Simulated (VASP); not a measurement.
# Zr5Cl (P-3m1) in VASP: single point with PBE

Aim: the single point of Zr5Cl with PBE.

Program: VASP 6.6.1. These are calculated values, not measurements. Logs are shortened: lines on timing, memory, paths and dates and some standing lists are left out, and cuts for length are marked.

### 1 The cell of the first run

The structure is trigonal, space group P-3m1 (No. 164). The conventional cell has a = 3.244 Å, b = 3.244 Å, c = 14.625 Å, α = 90.00°, β = 90.00°, γ = 120.00°. Within 3.8 Å of Zr (site symmetry 3m) lie 3 Cl at 2.89 Å and 9 Zr at 3.15 to 3.24 Å. Within 4.1 Å of Zr (site symmetry 3m) lie 12 Zr at 3.15 to 3.24 Å. Zr (site symmetry -3m) has 12 Zr at 3.19 to 3.24 Å within 4.2 Å. Cl (site symmetry -3m) has 6 Zr at 2.89 Å and 6 Cl at 3.24 Å within 3.8 Å.

### 2 Single point, PBE

The input, INCAR:

```
SYSTEM = Zr5Cl
PREC = Accurate
ENCUT = 500
EDIFF = 1E-6
ISMEAR = 0
SIGMA = 0.2
LREAL = .False.
LASPH = .True.
NELM = 120
ALGO = Normal
ISIF = 2
LWAVE = .False.
LCHARG = .False.
GGA = PE
NBANDS = 42
GGA_COMPAT = .False.
```

The input, KPOINTS:

```
regular mesh
0
Gamma
  6 6 1
  0 0 0
```

The input, POSCAR:

```
Zr5Cl
1.0
    3.2436888860      0.0000000000      0.0000000000
   -1.6218444430      2.8091169772      0.0000000000
    0.0000000000      0.0000000000     14.6253777403
Zr Cl
5 1
Direct
    0.3333333333      0.6666666667      0.1501290808
    0.6666666667      0.3333333333      0.3233572949
    0.6666666667      0.3333333333      0.8498709192
    0.3333333333      0.6666666667      0.6766427051
    0.0000000000      0.0000000000      0.5000000000
    0.0000000000      0.0000000000      0.0000000000
```

Potentials or basis: VASP PAW PBE potentials, release 64 (Zr_sv, Cl).

Command:

```
$ cat potpaw_PBE.64/Zr_sv/POTCAR potpaw_PBE.64/Cl/POTCAR > POTCAR
$ mpirun -np 1 vasp_std > vasp.out
```

OUTCAR:

```text
SYSTEM = Zr5Cl
   PREC = Accurate
   ENCUT = 500
   EDIFF = 1E-6
   ISMEAR = 0
   LREAL = .False.
   LASPH = .True.
   NELM = 120
   ISIF = 2
   GGA = PE

 ion  position               nearest neighbor table
   1  0.333  0.667  0.150-   6 2.89   6 2.89   6 2.89   2 3.15   2 3.15   2 3.15
   2  0.667  0.333  0.323-   1 3.15   1 3.15   1 3.15   5 3.19   5 3.19   5 3.19
   3  0.667  0.333  0.850-   6 2.89   6 2.89   6 2.89   4 3.15   4 3.15   4 3.15
   4  0.333  0.667  0.677-   3 3.15   3 3.15   3 3.15   5 3.19   5 3.19   5 3.19
   5  0.000  0.000  0.500-   2 3.19   4 3.19   4 3.19   2 3.19   2 3.19   4 3.19
   6  0.000  0.000  0.000-   1 2.89   3 2.89   1 2.89   3 2.89   3 2.89   1 2.89

  LATTYP: Found a hexagonal cell.
 ALAT       =     3.2436888860
 C/A-ratio  =     4.5088719215

  Lattice vectors:

 A1 = (   3.2436888860,   0.0000000000,   0.0000000000)
 A2 = (  -1.6218444430,   2.8091169772,   0.0000000000)
 A3 = (   0.0000000000,   0.0000000000,  14.6253777403)

Analysis of symmetry for initial positions (statically):
=====================================================================
 Subroutine PRICEL returns:
 Original cell was already a primitive cell.

 Routine SETGRP: Setting up the symmetry group for a
 hexagonal supercell.

 Subroutine GETGRP returns: Found 12 space group operations
 (whereof 12 operations were pure point group operations)
 out of a pool of 24 trial point group operations.

The static configuration has the point symmetry D_3d.

Analysis of symmetry for dynamics (positions and initial velocities):
=====================================================================
 Subroutine PRICEL returns:
 Original cell was already a primitive cell.

 Routine SETGRP: Setting up the symmetry group for a
 hexagonal supercell.

 Subroutine GETGRP returns: Found 12 space group operations
 (whereof 12 operations were pure point group operations)
 out of a pool of 24 trial point group operations.

The dynamic configuration has the point symmetry D_3d.

 Subroutine INISYM returns: Found 12 space group operations
 (whereof 12 operations are pure point group operations),
 and found     1 'primitive' translations

----------------------------------------------------------------------------------------

[... 82 lines left out ...]
   EDIFF  = 0.1E-05   stopping-criterion for ELM
   LREAL  =      F    real-space projection
   EDIFFG = 0.1E-04   stopping-criterion for IOM
   NSW    =      0    number of steps for IOM
   IBRION =     -1    ionic relax: 0-MD 1-quasi-New 2-CG
   NFREE  =      0    steps in history (QN), initial steepest desc. (CG)
   ISIF   =      2    stress and relaxation
   ISYM   =      2    0-nonsym 1-usesym 2-fastsym
   POTIM  = 0.5000    time-step for ionic-motion
   TEBEG  =    0.0;   TEEND  =   0.0 temperature during run
   PSTRESS=    0.0 pullay stress
   NELECT =      67.0000    total number of electrons
   NUPDOWN=      -1.0000    fix difference up-down
   EMIN   =  10.00;   EMAX   =-10.00  energy-range for DOS
   EFERMI =   0.00;   METHOD = LEGACY
   ISMEAR =     0;   SIGMA  =   0.20  broadening in eV -4-tet -1-fermi 0-gaus
   EFERMI_NEDOS =   21; number of points for ismear=-14 and -15
   IALGO  =     38    algorithm
   IMIX   =      4    mixing-type and parameters
     AMIX     =   0.40;   BMIX     =  1.00
     AMIX_MAG =   1.60;   BMIX_MAG =  1.00
  volume/ion in A,a.u.               =      22.21       149.89
  Fermi-wavevector in a.u.,A,eV,Ry     =   1.301750  2.459952 23.055809  1.694554
  Thomas-Fermi vector in A             =   2.432864
   LORBIT       =      0    0 simple, 1 ext, 2 COOP (PROOUT), +10 PAW based schemes
   GGA     = PE    functional components
   LHFCALC =     F    Hartree Fock is set to
   AEXX    =    0.0000 exact exchange contribution
   IVDW    =     0    specifies the selected vdW correction
   LEPSILON=     F    determine dielectric tensor
   LRPA    =     F    only Hartree local field effects (RPA)
 non-spin polarized calculation
 Gauss-broadening in eV      SIGMA  =   0.20
  energy-cutoff  :      500.00
  volume of cell :      133.27
 maximum number of plane-waves:      3401
 NGX is ok and might be reduce to    24

 number of electron      67.0000001 magnetization

 Free energy of the ion-electron system (eV)
  ---------------------------------------------------
  ext. energy  EPLUGINS =         0.00000000
  ---------------------------------------------------
  free energy    TOTEN  =       -45.84506944 eV

  energy without entropy =      -45.67173560  energy(sigma->0) =      -45.75840252

 E-fermi :   9.0205     XC(G=0): -10.9950

 val. band max:        9.0010908329   @ k =   0.3333   0.3333   0.0000
 cond. band min:       9.0306365270   @ k =   0.1667   0.1667   0.0000
 fundamental gap:      0.0295456941
 Fermi energy:         9.0205213068

 k-point     1 :       0.0000    0.0000    0.0000
  band No.  band energies     occupation
      1     -40.1691      2.00000
      2     -40.1686      2.00000
      3     -39.6615      2.00000
      4     -39.6356      2.00000
      5     -39.5319      2.00000
      6     -18.4613      2.00000
[... 304 lines left out ...]
     41      11.5887      0.00000
     42      11.5969      0.00000

------------------------ aborting loop because EDIFF is reached ----------------------------------------

  FORCE on cell =-STRESS in cart. coord.  units (eV):
  Direction    XX          YY          ZZ          XY          YZ          ZX
  --------------------------------------------------------------------------------------
  -------------------------------------------------------------------------------------
  Total        0.0105548      0.0105548     -0.0902910     -0.0000000      0.0000000      0.0000000
  in kB        0.1268945      0.1268945     -1.0855233     -0.0000000      0.0000000      0.0000000
  external PRESSURE =      -0.2772448 kB  Pullay stress =       0.0000000 kB

 VOLUME and BASIS-vectors are now :
 -----------------------------------------------------------------------------
  energy-cutoff  :      500.00
  volume of cell :      133.27
      direct lattice vectors                 reciprocal lattice vectors
     3.243688886  0.000000000  0.000000000     0.308290972  0.177991876  0.000000000
    -1.621844443  2.809116977  0.000000000     0.000000000  0.355983752  0.000000000
     0.000000000  0.000000000 14.625377740     0.000000000  0.000000000  0.068374302

 POSITION                                       TOTAL-FORCE (eV/Angst)
 -----------------------------------------------------------------------------------
     -0.00000      1.87274      2.19569         0.000000     -0.000000      0.035928
      1.62184      0.93637      4.72922         0.000000     -0.000000     -0.015016
      1.62184      0.93637     12.42968        -0.000000      0.000000     -0.035928
     -0.00000      1.87274      9.89616        -0.000000      0.000000      0.015016
      0.00000      0.00000      7.31269        -0.000000      0.000000      0.000000
      0.00000      0.00000      0.00000        -0.000000      0.000000      0.000000
 -----------------------------------------------------------------------------------
    total drift:                               -0.000000     -0.000000      0.000000

  FREE ENERGIE OF THE ION-ELECTRON SYSTEM (eV)
  ---------------------------------------------------
  free  energy   TOTEN  =       -45.8450694444 eV

  energy  without entropy=      -45.6717356033  energy(sigma->0) =      -45.75840252
```

OSZICAR:

```text
N       E                     dE             d eps       ncg     rms          rms(c)
DAV:   1     0.671206366924E+03    0.67121E+03   -0.34160E+04   588   0.151E+03
DAV:   2     0.131506137892E+02   -0.65806E+03   -0.64260E+03   658   0.455E+02
DAV:   3    -0.442647283589E+02   -0.57415E+02   -0.55998E+02   976   0.967E+01
DAV:   4    -0.490215397935E+02   -0.47568E+01   -0.47298E+01   856   0.255E+01
DAV:   5    -0.492909240959E+02   -0.26938E+00   -0.26920E+00   854   0.510E+00    0.230E+01
DAV:   6    -0.547085993638E+02   -0.54177E+01   -0.59561E+01   818   0.266E+01    0.195E+01
DAV:   7    -0.480593943644E+02    0.66492E+01   -0.79614E+01   752   0.175E+01    0.977E+00
DAV:   8    -0.464933122252E+02    0.15661E+01   -0.13250E+01   900   0.106E+01    0.469E+00
DAV:   9    -0.458659417607E+02    0.62737E+00   -0.36446E+00   754   0.612E+00    0.214E+00
DAV:  10    -0.458482521324E+02    0.17690E-01   -0.21503E-01   790   0.189E+00    0.133E+00
DAV:  11    -0.458485754666E+02   -0.32333E-03   -0.11176E-01   816   0.154E+00    0.580E-01
DAV:  12    -0.458459204310E+02    0.26550E-02   -0.11576E-02   886   0.414E-01    0.315E-01
DAV:  13    -0.458451465460E+02    0.77388E-03   -0.22349E-03   824   0.183E-01    0.109E-01
DAV:  14    -0.458450661827E+02    0.80363E-04   -0.39809E-04   864   0.792E-02    0.304E-02
DAV:  15    -0.458450744421E+02   -0.82594E-05   -0.40836E-05   854   0.282E-02    0.146E-02
DAV:  16    -0.458450696303E+02    0.48118E-05   -0.13247E-05   672   0.121E-02    0.371E-03
DAV:  17    -0.458450694444E+02    0.18588E-06   -0.10165E-06   408   0.474E-03
   1 F= -.45845069E+02 E0= -.45758403E+02  d E =-.173334E+00
```

stdout:

```text
POSCAR found type information on POSCAR ZrCl
 POSCAR found :  2 types and       6 ions
 scaLAPACK will be used
 LDA part: xc-table for (Slater+PW92), standard interpolation
 POSCAR, INCAR and KPOINTS ok, starting setup
 FFT: planning ... GRIDC
 FFT: planning ... GRID_SOFT
 FFT: planning ... GRID
 WAVECAR not read
 entering main loop
```

It took 40 s on 1 thread of Intel Xeon 8481C, shared host; peak memory 0.24 GiB.

Results:

```yaml
Free_energy: -45.8451 eV
Pressure: 0.0 GPa
Largest_force: 0.036 eV/Å
Band_gap_on_the_k_mesh: zero (an odd number of electrons rules out a gap without spin polarisation)
```

Forces on the atoms (eV/Å):
```
Zr   0.000  0.000  0.036
Zr   0.000  0.000 -0.015
Zr   0.000  0.000 -0.036
Zr   0.000  0.000  0.015
Zr   0.000  0.000  0.000
Cl   0.000  0.000  0.000
```

Stress tensor (GPa, compression positive):
```
 0.01  0.00  0.00
 0.00  0.01  0.00
 0.00  0.00 -0.11
```

Caveat: the k points lie up to 0.43 Å⁻¹ apart, too coarse for converged energies and pressures of a metal.

The gap in the log of VASP goes by the Fermi energy; the results here count the filled bands.